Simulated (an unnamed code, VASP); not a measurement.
**Two plane-wave programs on Tl2Cu2GeTe**

File INCAR:

```
SYSTEM = Tl2Cu2GeTe
PREC = Accurate
ENCUT = 600
EDIFF = 1E-6
ISMEAR = 0
SIGMA = 0.2
LREAL = .False.
LASPH = .True.
NELM = 80
ALGO = Fast
ISIF = 3
LWAVE = .False.
LCHARG = .False.
GGA = PE
IBRION = 2
NSW = 36
EDIFFG = -0.08
```

KPOINTS

```
Automatic mesh
0
Gamma
  4 4 4
  0 0 0
```

POSCAR

```
Tl2Cu2GeTe
1.0
    2.9237160900      1.6880082700      5.8845062800
   -2.9237160900      1.6880082700      5.8845062800
    0.0000000000     -3.3760165400      5.8845062800
Tl Cu Ge Te
2 2 1 1
Direct
    0.1823051200      0.1823051200      0.1823051200
    0.8176948800      0.8176948800      0.8176948800
    0.6679993100      0.6679993100      0.6679993100
    0.3320006900      0.3320006900      0.3320006900
    0.0000000000      0.0000000000      0.0000000000
    0.5000000000      0.5000000000      0.5000000000
```

Input for the unnamed code:

```yaml
crystal:
  lattice:
    - [2.92371609, 1.68800827, 5.88450628]
    - [-2.92371609, 1.68800827, 5.88450628]
    - [0.0, -3.37601654, 5.88450628]
  atoms:
    - { symbol: Tl, position: [0.18230512, 0.18230512, 0.18230512] }
    - { symbol: Tl, position: [0.81769488, 0.81769488, 0.81769488] }
    - { symbol: Cu, position: [0.66799931, 0.66799931, 0.66799931] }
    - { symbol: Cu, position: [0.33200069, 0.33200069, 0.33200069] }
    - { symbol: Ge, position: [0.0, 0.0, 0.0] }
    - { symbol: Te, position: [0.5, 0.5, 0.5] }
basis:
  ecutwfc: 420
kpoints:
  mp_grid: { grid: [4, 4, 4] }
hamiltonian:
  xc: pbe
scf:
  occupations: { method: gaussian, width: 0.2 }
  lower_state_search: "off"
output:
  forces: true
  stress: true
  eigenvalues: true
relax:
  adjacent_minimum: "off"
  f_tol: 0.08
  max_steps: 16
  cell: { stress_tol: 0.8 }
```

Alike in both runs: task relaxation of cell and atoms; functional PBE; k mesh 4 × 4 × 4; occupations gaussian, width 0.2 eV; no spin polarisation.

```csv
,VASP,unnamed code
version,VASP 6.6.1,unnamed code
potentials or method,"VASP PAW PBE potentials, release 64 (Tl_d, Cu, Ge_d, Te), cutoff 600 eV","scalar-relativistic, plane waves, PAW"
valence electrons in the cell,68,94
```

|  | VASP | unnamed code | unnamed code less VASP |
| --- | --- | --- | --- |
| gap on the k mesh at the Fermi level, each at its own relaxed structure (eV) | none | none | - |
| relaxed volume (Å³/atom) | 24.02 | 24.08 | +0.060 |
| relaxed cell length with the largest relative difference (Å) | 6.417 | 6.400 | -0.0169 |

A gap of «none» marks a metal or a gap that the smearing closes. VASP's potentials hold 68 valence electrons a cell and the unnamed code's 94, so a difference there can come from the potentials and not from the codes.

Neither program's run includes spin-orbit coupling. Noted on VASP's run: the volume moved by over 15 %.

Cost of the runs:

- unnamed code: 17 s of wall time on 1 thread of an AMD EPYC 9R45 (Zen 5), started by `dft run input.yaml --threads 1 --pin off --max-ram 2560MiB --backend cpu --events-out ev --progress --plain --runs-dir out`.

Each time is that of a single run on a shared host, so it is rough. The unnamed code's time covers its whole relaxation, of 6 steps. The unnamed code was a development build. These times show the scale of the cost.
